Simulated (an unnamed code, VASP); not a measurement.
**Two plane-wave programs on Ga3Sb**

The input INCAR:

```
ALGO     = Fast           # electronic algorithm
EDIFF    = 1E-7           # SCF threshold, eV
ENCUT    = 520            # plane-wave cutoff, eV
GGA      = PS             # functional
ISIF     = 2              # what is computed and relaxed
ISMEAR   = 0              # smearing method
IVDW     = 12             # dispersion correction
LASPH    = True           # aspherical terms in the spheres
LCHARG   = True           # write CHGCAR
LELF     = True           # ELF
LREAL    = False          # projectors in reciprocal space
LVHAR    = True         
LWAVE    = False          # write WAVECAR
NBANDS   = 30             # bands
NELM     = 80             # most SCF steps
PREC     = Accurate       # precision mode
SIGMA    = 0.15           # smearing width, eV
```

The input KPOINTS:

```
k-points
0
Gamma
  14 14 14
```

File POSCAR:

```
Ga3Sb
1.0
   -2.0572479214      2.0572479214      4.8186918062
    2.0572479214     -2.0572479214      4.8186918062
    2.0572479214      2.0572479214     -4.8186918062
Ga Sb
3 1
Direct
    0.7500000000      0.2500000000      0.5000000000
    0.2500000000      0.7500000000      0.5000000000
    0.5000000000      0.5000000000      0.0000000000
    0.0000000000      0.0000000000      0.0000000000
```

Input for the unnamed code:

```yaml
crystal:
  lattice:
    - [-2.0572479214, 2.0572479214, 4.8186918062]
    - [2.0572479214, -2.0572479214, 4.8186918062]
    - [2.0572479214, 2.0572479214, -4.8186918062]
  atoms:
    - { symbol: Ga, position: [0.75, 0.25, 0.5] }
    - { symbol: Ga, position: [0.25, 0.75, 0.5] }
    - { symbol: Ga, position: [0.5, 0.5, 0.0] }
    - { symbol: Sb, position: [0.0, 0.0, 0.0] }
basis:
  ecutwfc: 420
kpoints:
  mp_grid: { grid: [14, 14, 14] }
hamiltonian:
  xc: pbesol
  pseudopotentials: { kind: paw, paw: { folder: soft_1 } }
  dispersion: d3bj
scf:
  occupations: { method: gaussian, width: 0.15 }
output:
  forces: true
  stress: true
  eigenvalues: true
```

Alike in both runs: task single point; functional PBEsol; dispersion D3(BJ); k mesh 14 × 14 × 14; occupations gaussian, width 0.15 eV; no spin polarisation.

```csv
,VASP,unnamed code
version,VASP 6.6.1,unnamed code
potentials or method,"VASP PAW PBE potentials, release 64 (Ga_d, Sb)","scalar-relativistic, plane waves, PAW"
plane-wave cutoff (eV),520,420
valence electrons in the cell,44,54
```

```csv
,VASP,unnamed code,unnamed code less VASP
gap on the k mesh at the Fermi level (eV),none,none,-
pressure (GPa),-2.2,-2.2,-0.04
"traceless stress, the component that is largest in VASP (GPa)",-0.13,-0.11,+0.019
```

VASP's potentials were made for PBE, not for PBEsol, and the unnamed code warns of the same on its side. A gap of «none» marks a metal or a gap that the smearing closes. VASP's potentials hold 44 valence electrons a cell and the unnamed code's 54, so a difference there can come from the potentials and not from the codes.

Spin-orbit coupling is off throughout.

Run times:

|  | unnamed code | VASP |
| --- | --- | --- |
| wall time | 45 s | not given |
| run on | 2 threads | 1 core |
| processor | Arm Neoverse N1 | Intel Xeon 6975P-C (Granite Rapids) |
| launch command | `dft run input.yaml --threads 2 --pin off --max-ram 4096MiB --backend cpu --events-out ev --progress --plain --runs-dir out` | `mpirun -np 1 vasp_std > vasp.out` |

Each time is that of a single run on a shared host, so it is rough. A time includes anything else that the run computed. The unnamed code was a development build.
